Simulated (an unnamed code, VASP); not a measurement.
GaO3: VASP beside the unnamed code

The input INCAR:

```
SYSTEM = GaO3
ALGO = Normal
EDIFF = 1E-6
EDIFFG = -0.04
ENCUT = 600
GGA = PE
IBRION = 2
ISIF = 3
ISMEAR = 0
LASPH = .TRUE.
LCHARG = .FALSE.
LREAL = .FALSE.
LWAVE = .FALSE.
NELM = 80
NSW = 90
PREC = Accurate
SIGMA = 0.1
```

Contents of KPOINTS:

```
k-points
0
G
  6 6 6
  0 0 0
```

Contents of POSCAR:

```
GaO3
1.0
   -2.3838979300      2.3838979300      2.3838979300
    2.3838979300     -2.3838979300      2.3838979300
    2.3838979300      2.3838979300     -2.3838979300
Ga O
1 3
Direct
    0.0000000000      0.0000000000      0.0000000000
    0.0000000000      0.5000000000      0.5000000000
    0.5000000000      0.0000000000      0.5000000000
    0.5000000000      0.5000000000      0.0000000000
```

Input for the unnamed code:

```yaml
crystal:
  lattice:
    - [-2.38389793, 2.38389793, 2.38389793]
    - [2.38389793, -2.38389793, 2.38389793]
    - [2.38389793, 2.38389793, -2.38389793]
  atoms:
    - { symbol: Ga, position: [0.0, 0.0, 0.0] }
    - { symbol: O, position: [0.0, 0.5, 0.5] }
    - { symbol: O, position: [0.5, 0.0, 0.5] }
    - { symbol: O, position: [0.5, 0.5, 0.0] }
basis:
  ecutwfc: 420
kpoints:
  mp_grid: { grid: [6, 6, 6] }
hamiltonian:
  xc: pbe
scf:
  occupations: { method: gaussian, width: 0.1 }
  lower_state_search: "off"
output:
  forces: true
  stress: true
  eigenvalues: true
relax:
  adjacent_minimum: "off"
  f_tol: 0.04
  max_steps: 70
  cell: { stress_tol: 0.4 }
```

Alike in both runs: task relaxation of cell and atoms; functional PBE; k mesh 6 × 6 × 6; occupations gaussian, width 0.1 eV; no spin polarisation.

```csv
,VASP,unnamed code
version,VASP 6.6.1,unnamed code
potentials or method,"VASP PAW PBE potentials, release 64 (Ga_d, O), cutoff 600 eV","scalar-relativistic, plane waves, PAW"
valence electrons in the cell,31,31
```

|  | VASP | unnamed code | unnamed code less VASP |
| --- | --- | --- | --- |
| gap on the k mesh at the Fermi level, each at its own relaxed structure (eV) | none | none | - |
| relaxed volume (Å³/atom) | 8.97 | 8.94 | -0.029 |
| relaxed length of the cell vector where the two differ most in proportion (Å) | 3.599 | 3.595 | -0.0039 |

A gap of «none» marks a metal or a gap that the smearing closes.

Noted on VASP's run: the volume moved by over 15 %.

Cost of the runs:

- unnamed code: 20 s of wall time on 1 thread of an Intel Xeon at 2.5 GHz (Skylake/Cascade Lake), started by `dft run input.yaml --threads 1 --pin off --max-ram 2560MiB --backend cpu --events-out ev --progress --plain --runs-dir out`.

Each run was timed once on a shared host, so it is rough. The unnamed code's time covers its whole relaxation, of 9 steps. The unnamed code was a development build.
